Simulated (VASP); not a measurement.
# P in VASP: further runs, part 2 of 3

VASP 6.6.1. The steps go on from the part before.

## Step 4: Single point, PBE (biaxial strain in the a-b plane: -3.0 %, then relaxed in part)

Input file INCAR:

```
PREC     = Accurate       # precision mode
ENCUT    = 520            # plane-wave cutoff, eV
EDIFF    = 1E-6           # SCF threshold, eV
ISMEAR   = 0              # smearing method
SIGMA    = 0.02           # smearing width, eV
LREAL    = False          # projectors in reciprocal space
LASPH    = True           # aspherical terms in the spheres
NELM     = 60             # most SCF steps
ALGO     = Normal         # electronic algorithm
ISIF     = 2              # what is computed and relaxed
LWAVE    = False          # write WAVECAR
LCHARG   = True           # write CHGCAR
GGA      = PE             # functional
LELF     = True           # ELF
LVHAR    = True         
NBANDS   = 18             # bands
```

Input file KPOINTS:

```
Automatic mesh
0
Gamma
  8 1 6
```

Input file POSCAR:

```
P
1.0
    3.2040259268      0.0000000000      0.0000000000
    0.0000000000     33.8170758158      0.0000000000
    0.0000000000      0.0000000000      4.7112538578
P
4
Direct
    0.0000000000      0.9689277472      0.5900402233
    0.0000000000      0.0310722528      0.4099597767
    0.5000000000      0.0310722528      0.0900402233
    0.5000000000      0.9689277472      0.9099597767
```

Potentials or basis: VASP PAW PBE potentials, release 64 (P).

Run with:

```
cat potpaw_PBE.64/P/POTCAR > POTCAR
mpirun -np 1 vasp_std > vasp.out
```

OUTCAR:

```text
PREC = Accurate
   ENCUT = 520
   EDIFF = 1E-6
   ISMEAR = 0
   LREAL = False
   LASPH = True
   NELM = 60
   ISIF = 2
   GGA = PE

 ion  position               nearest neighbor table
   1  0.000  0.969  0.590-   4 2.20   4 2.20   2 2.27
   2  0.000  0.031  0.410-   3 2.20   3 2.20   1 2.27
   3  0.500  0.031  0.090-   2 2.20   2 2.20   4 2.27
   4  0.500  0.969  0.910-   1 2.20   1 2.20   3 2.27

  LATTYP: Found a simple orthorhombic cell.
 ALAT       =     3.2040259268
 B/A-ratio  =     1.4704168959
 C/A-ratio  =    10.5545574812

  Lattice vectors:

 A1 = (  -3.2040259268,   0.0000000000,   0.0000000000)
 A2 = (   0.0000000000,   0.0000000000,   4.7112538578)
 A3 = (   0.0000000000,  33.8170758158,   0.0000000000)

Analysis of symmetry for initial positions (statically):
=====================================================================
 Subroutine PRICEL returns:
 Original cell was already a primitive cell.

 Routine SETGRP: Setting up the symmetry group for a
 simple orthorhombic supercell.

 Subroutine GETGRP returns: Found  8 space group operations
 (whereof  4 operations were pure point group operations)
 out of a pool of  8 trial point group operations.

The static configuration has the point symmetry C_2h.
 The point group associated with its full space group is D_2h.

Analysis of symmetry for dynamics (positions and initial velocities):
=====================================================================
 Subroutine PRICEL returns:
 Original cell was already a primitive cell.

 Routine SETGRP: Setting up the symmetry group for a
 simple orthorhombic supercell.

 Subroutine GETGRP returns: Found  8 space group operations
 (whereof  4 operations were pure point group operations)
 out of a pool of  8 trial point group operations.

The dynamic configuration has the point symmetry C_2h.
[... 117 lines left out ...]
   IMIX   =      4    mixing-type and parameters
     AMIX     =   0.40;   BMIX     =  1.00
     AMIX_MAG =   1.60;   BMIX_MAG =  1.00
  volume/ion in A,a.u.               =     127.62       861.20
  Fermi-wavevector in a.u.,A,eV,Ry     =   0.556026  1.050737  4.206448  0.309165
  Thomas-Fermi vector in A             =   1.590016
   LORBIT       =      0    0 simple, 1 ext, 2 COOP (PROOUT), +10 PAW based schemes
   GGA     = PE    functional components
   LHFCALC =     F    Hartree Fock is set to
   AEXX    =    0.0000 exact exchange contribution
   IVDW    =     0    specifies the selected vdW correction
   LEPSILON=     F    determine dielectric tensor
   LRPA    =     F    only Hartree local field effects (RPA)
 non-spin polarized calculation
 Gauss-broadening in eV      SIGMA  =   0.02
  energy-cutoff  :      520.00
  volume of cell :      510.47
 maximum number of plane-waves:     13815
 NGX is ok and might be reduce to    24

 number of electron      19.9999998 magnetization

 Free energy of the ion-electron system (eV)
  ---------------------------------------------------
  ext. energy  EPLUGINS =         0.00000000
  ---------------------------------------------------
  free energy    TOTEN  =       -21.42757982 eV

  energy without entropy =      -21.42757982  energy(sigma->0) =      -21.42757982

 E-fermi :  -3.3523     XC(G=0):  -1.8343

 val. band max:       -3.4588908387   @ k =   0.0000   0.0000   0.0000
 cond. band min:      -2.6034437818   @ k =   0.0000   0.0000   0.0000
 fundamental gap:      0.8554470569
 Fermi energy:        -3.3523476470

 k-point     1 :       0.0000    0.0000    0.0000
  band No.  band energies     occupation
      1     -18.4428      2.00000
      2     -16.0823      2.00000
      3     -12.6674      2.00000
      4      -9.1622      2.00000
      5      -8.2684      2.00000
      6      -7.9995      2.00000
[... 397 lines left out ...]
      5      -8.3727      2.00000
      6      -8.3727      2.00000
[... 10 lines left out ...]
     17       3.1277      0.00000
     18       3.1277      0.00000

------------------------ aborting loop because EDIFF is reached ----------------------------------------

  FORCE on cell =-STRESS in cart. coord.  units (eV):
  Direction    XX          YY          ZZ          XY          YZ          ZX
  --------------------------------------------------------------------------------------
  -------------------------------------------------------------------------------------
  Total        2.7521241     -0.1317425     -0.1756408      0.0000000      0.0000000      0.0000000
  in kB        8.6379367     -0.4134929     -0.5512740      0.0000000      0.0000000      0.0000000
  external PRESSURE =       2.5577233 kB  Pullay stress =       0.0000000 kB

 VOLUME and BASIS-vectors are now :
 -----------------------------------------------------------------------------
  energy-cutoff  :      520.00
  volume of cell :      510.47
      direct lattice vectors                 reciprocal lattice vectors
     3.204025927  0.000000000  0.000000000     0.312107337  0.000000000  0.000000000
     0.000000000 33.817075816  0.000000000     0.000000000  0.029570860  0.000000000
     0.000000000  0.000000000  4.711253858     0.000000000  0.000000000  0.212257720

 POSITION                                       TOTAL-FORCE (eV/Angst)
 -----------------------------------------------------------------------------------
      0.00000     32.76630      2.77983        -0.000000      0.028198      0.043261
      0.00000      1.05077      1.93142         0.000000     -0.028198     -0.043261
      1.60201      1.05077      0.42420        -0.000000     -0.028198      0.043261
      1.60201     32.76630      4.28705         0.000000      0.028198     -0.043261
 -----------------------------------------------------------------------------------
    total drift:                               -0.000000     -0.000000      0.000000

  FREE ENERGIE OF THE ION-ELECTRON SYSTEM (eV)
  ---------------------------------------------------
  free  energy   TOTEN  =       -21.4275798159 eV

  energy  without entropy=      -21.4275798159  energy(sigma->0) =      -21.42757982
```

OSZICAR:

```text
N       E                     dE             d eps       ncg     rms          rms(c)
DAV:   1     0.136479847904E+03    0.13648E+03   -0.55986E+03   720   0.724E+02
DAV:   2    -0.358461788983E+01   -0.14006E+03   -0.12881E+03  1188   0.132E+02
DAV:   3    -0.212680180304E+02   -0.17683E+02   -0.17605E+02   976   0.564E+01
DAV:   4    -0.216462736477E+02   -0.37826E+00   -0.37669E+00  1032   0.105E+01
[... 12 lines left out ...]
DAV:  17    -0.214275373864E+02   -0.21620E-04   -0.41036E-07   804   0.309E-03    0.340E-03
DAV:  18    -0.214275703783E+02   -0.32992E-04   -0.90140E-07   712   0.314E-03    0.455E-03
DAV:  19    -0.214275723767E+02   -0.19984E-05   -0.48535E-08   774   0.993E-04    0.220E-03
DAV:  20    -0.214275790977E+02   -0.67210E-05   -0.20668E-07   690   0.166E-03    0.250E-03
DAV:  21    -0.214275798159E+02   -0.71817E-06   -0.17869E-08   708   0.718E-04
   1 F= -.21427580E+02 E0= -.21427580E+02  d E =-.111628E-15
```

Wall time 2.4 min (1 thread of Intel Xeon Platinum 8488C (Sapphire Rapids), shared host); peak memory 0.53 GiB.

Results:

```yaml
Free_energy: -21.4276 eV
Largest_force: 0.052 eV/Å
Band_gap_on_the_k_mesh: 0.86 eV
```

Forces in eV/Å, atoms in the order of the input:
```
P    0.000  0.028  0.043
P    0.000 -0.028 -0.043
P    0.000 -0.028  0.043
P    0.000  0.028 -0.043
```

Caveat: the cell differs from its parent crystal (biaxial strain in the a-b plane: -3.0 %, then relaxed in part); there is no dipole correction, which matters where the two faces differ.

## Step 5: Single point, PBE (biaxial strain in the a-b plane: -3.0 %)

Input file INCAR:

```
PREC     = Accurate       # precision mode
ENCUT    = 520            # plane-wave cutoff, eV
EDIFF    = 1E-7           # SCF threshold, eV
ISMEAR   = 0              # smearing method
SIGMA    = 0.02           # smearing width, eV
LREAL    = F              # projectors in reciprocal space
LASPH    = T              # aspherical terms in the spheres
NELM     = 80             # most SCF steps
ALGO     = Normal         # electronic algorithm
ISIF     = 2              # what is computed and relaxed
LWAVE    = F              # write WAVECAR
LCHARG   = F              # write CHGCAR
GGA      = PE             # functional
NBANDS   = 18             # bands
```

Input file KPOINTS:

```
regular mesh
0
Gamma
  8 1 6
```

Input file POSCAR:

```
P
1.0
    3.2040259268      0.0000000000      0.0000000000
    0.0000000000     33.8170758158      0.0000000000
    0.0000000000      0.0000000000      4.7183988908
P
4
Direct
    0.0000000000      0.9693738686      0.5895097696
    0.0000000000      0.0306261314      0.4104902304
    0.5000000000      0.0306261314      0.0895097696
    0.5000000000      0.9693738686      0.9104902304
```

Potentials or basis: VASP PAW PBE potentials, release 64 (P).

Run with:

```
cat potpaw_PBE.64/P/POTCAR > POTCAR
mpirun -np 1 vasp_std > vasp.out
```

OUTCAR:

```text
PREC = Accurate
   ENCUT = 520
   EDIFF = 1E-7
   ISMEAR = 0
   LREAL = F
   LASPH = T
   NELM = 80
   ISIF = 2
   GGA = PE

 ion  position               nearest neighbor table
   1  0.000  0.969  0.590-   4 2.20   4 2.20   2 2.24
   2  0.000  0.031  0.410-   3 2.20   3 2.20   1 2.24
   3  0.500  0.031  0.090-   2 2.20   2 2.20   4 2.24
   4  0.500  0.969  0.910-   1 2.20   1 2.20   3 2.24

  LATTYP: Found a simple orthorhombic cell.
 ALAT       =     3.2040259268
 B/A-ratio  =     1.4726469132
 C/A-ratio  =    10.5545574812

  Lattice vectors:

 A1 = (  -3.2040259268,   0.0000000000,   0.0000000000)
 A2 = (   0.0000000000,   0.0000000000,   4.7183988908)
 A3 = (   0.0000000000,  33.8170758158,   0.0000000000)

Analysis of symmetry for initial positions (statically):
=====================================================================
 Subroutine PRICEL returns:
 Original cell was already a primitive cell.

[... 167 lines left out ...]
  free energy    TOTEN  =       -21.42103570 eV

  energy without entropy =      -21.42103570  energy(sigma->0) =      -21.42103570

 E-fermi :  -3.3688     XC(G=0):  -1.8117

 val. band max:       -3.5056236308   @ k =   0.0000   0.0000   0.0000
 cond. band min:      -2.4790721558   @ k =   0.0000   0.0000   0.0000
 fundamental gap:      1.0265514749
 Fermi energy:        -3.3688282105

 k-point     1 :       0.0000    0.0000    0.0000
  band No.  band energies     occupation
      1     -18.5231      2.00000
      2     -16.0407      2.00000
      3     -12.8543      2.00000
      4      -9.2010      2.00000
      5      -8.2510      2.00000
      6      -8.0947      2.00000
[... 397 lines left out ...]
      5      -8.4116      2.00000
      6      -8.4116      2.00000
[... 10 lines left out ...]
     17       3.1704      0.00000
     18       3.1704      0.00000

------------------------ aborting loop because EDIFF is reached ----------------------------------------

  FORCE on cell =-STRESS in cart. coord.  units (eV):
  Direction    XX          YY          ZZ          XY          YZ          ZX
  --------------------------------------------------------------------------------------
  -------------------------------------------------------------------------------------
  Total        2.7126569      0.8278795     -0.2848854      0.0000000     -0.0000000      0.0000000
  in kB        8.5011706      2.5944839     -0.8927996      0.0000000     -0.0000000      0.0000000
  external PRESSURE =       3.4009516 kB  Pullay stress =       0.0000000 kB

 VOLUME and BASIS-vectors are now :
 -----------------------------------------------------------------------------
  energy-cutoff  :      520.00
  volume of cell :      511.24
      direct lattice vectors                 reciprocal lattice vectors
     3.204025927  0.000000000  0.000000000     0.312107337  0.000000000  0.000000000
     0.000000000 33.817075816  0.000000000     0.000000000  0.029570860  0.000000000
     0.000000000  0.000000000  4.718398891     0.000000000  0.000000000  0.211936299

 POSITION                                       TOTAL-FORCE (eV/Angst)
 -----------------------------------------------------------------------------------
      0.00000     32.78139      2.78154         0.000000     -0.203414      0.177528
      0.00000      1.03569      1.93686         0.000000      0.203414     -0.177528
      1.60201      1.03569      0.42234         0.000000      0.203414      0.177528
      1.60201     32.78139      4.29606         0.000000     -0.203414     -0.177528
 -----------------------------------------------------------------------------------
    total drift:                               -0.000000     -0.000000      0.000000

  FREE ENERGIE OF THE ION-ELECTRON SYSTEM (eV)
  ---------------------------------------------------
  free  energy   TOTEN  =       -21.4210357046 eV

  energy  without entropy=      -21.4210357046  energy(sigma->0) =      -21.42103570
```

OSZICAR:

```text
N       E                     dE             d eps       ncg     rms          rms(c)
DAV:   1     0.140780830053E+03    0.14078E+03   -0.55377E+03   720   0.723E+02
DAV:   2    -0.328905129306E+01   -0.14407E+03   -0.13369E+03  1228   0.131E+02
DAV:   3    -0.212311264312E+02   -0.17942E+02   -0.17872E+02   920   0.569E+01
DAV:   4    -0.216417809683E+02   -0.41065E+00   -0.40937E+00  1020   0.110E+01
[... 15 lines left out ...]
DAV:  20    -0.214210336856E+02   -0.60033E-05   -0.18312E-07   726   0.136E-03    0.159E-03
DAV:  21    -0.214210342420E+02   -0.55642E-06   -0.77206E-09   816   0.475E-04    0.868E-04
DAV:  22    -0.214210350274E+02   -0.78539E-06   -0.12349E-08   678   0.512E-04    0.411E-04
DAV:  23    -0.214210356089E+02   -0.58152E-06   -0.10421E-08   712   0.328E-04    0.547E-05
DAV:  24    -0.214210357046E+02   -0.95683E-07   -0.40621E-10   722   0.976E-05
   1 F= -.21421036E+02 E0= -.21421036E+02  d E =-.114021E-23
```

It took 3 min on 1 thread of Intel Xeon Platinum 8488C (Sapphire Rapids), shared host; peak memory 0.53 GiB.

What came out:

* Free energy: -21.4210 eV
* Largest force: 0.270 eV/Å
* Band gap on the k mesh: 1.03 eV

Forces on the atoms (eV/Å):
```
P    0.000 -0.203  0.178
P    0.000  0.203 -0.178
P    0.000  0.203  0.178
P    0.000 -0.203 -0.178
```

Caveat: the cell differs from its parent crystal (biaxial strain in the a-b plane: -3.0 %); there is no dipole correction, which matters where the two faces differ.

## Step 6: Single point, PBE

This run uses another cell than the first one.

Input file INCAR:

```
SYSTEM = P
  PREC = Accurate
  ENCUT = 520
  EDIFF = 1E-6
  ISMEAR = 0
  SIGMA = 0.02
  LREAL = .False.
  LASPH = .True.
  NELM = 60
  ALGO = Normal
  ISIF = 2
  LWAVE = .False.
  LCHARG = .True.
  GGA = PE
  LELF = .True.
  LVHAR = .True.
  NBANDS = 18
```

Input file KPOINTS:

```
Automatic mesh
0
Gamma
  8 1 6
  0 0 0
```

Input file POSCAR:

```
P
1.0
    3.2040259268      0.0000000000      0.0000000000
    0.0000000000     33.8170758158      0.0000000000
    0.0000000000      0.0000000000      4.7112538578
P
4
Direct
    0.0000000000      0.9689277472      0.5900402233
    0.0000000000      0.0310722528      0.4099597767
    0.5000000000      0.0310722528      0.0900402233
    0.5000000000      0.9689277472      0.9099597767
```

Potentials or basis: VASP PAW PBE potentials, release 64 (P).

Run with:

```
cat potpaw_PBE.64/P/POTCAR > POTCAR
mpirun -np 1 vasp_std > vasp.out
```

Wall time 2.5 min (1 thread of Intel Xeon Platinum 8488C (Sapphire Rapids), shared host); peak memory 0.53 GiB.

Results (log left out):

```
Free energy            : -21.4276 eV
Largest force          : 0.052 eV/Å
Band gap on the k mesh : 0.86 eV
```

Forces in eV/Å, atoms in the order of the input:
```
P    0.000  0.028  0.043
P    0.000 -0.028 -0.043
P    0.000 -0.028  0.043
P    0.000  0.028 -0.043
```

Levels at points of the mesh, in eV from the valence-band top:
```
           k point  band 8  band 9  band 10  band 11  band 12  band 13
(0.00, 0.00, 0.00)   -1.71   -1.30     0.00     0.86     2.18     3.26
(0.50, 0.00, 0.00)   -2.67   -1.85    -1.85     1.18     1.18     2.22
(0.00, 0.00, 0.50)   -2.07   -1.33    -1.33     2.62     2.62     3.63
(0.50, 0.00, 0.50)   -4.44   -0.99    -0.99     2.42     2.42     3.64
```

Caveat: there is no dipole correction, which matters where the two faces differ.

[end of part 2 of 3]
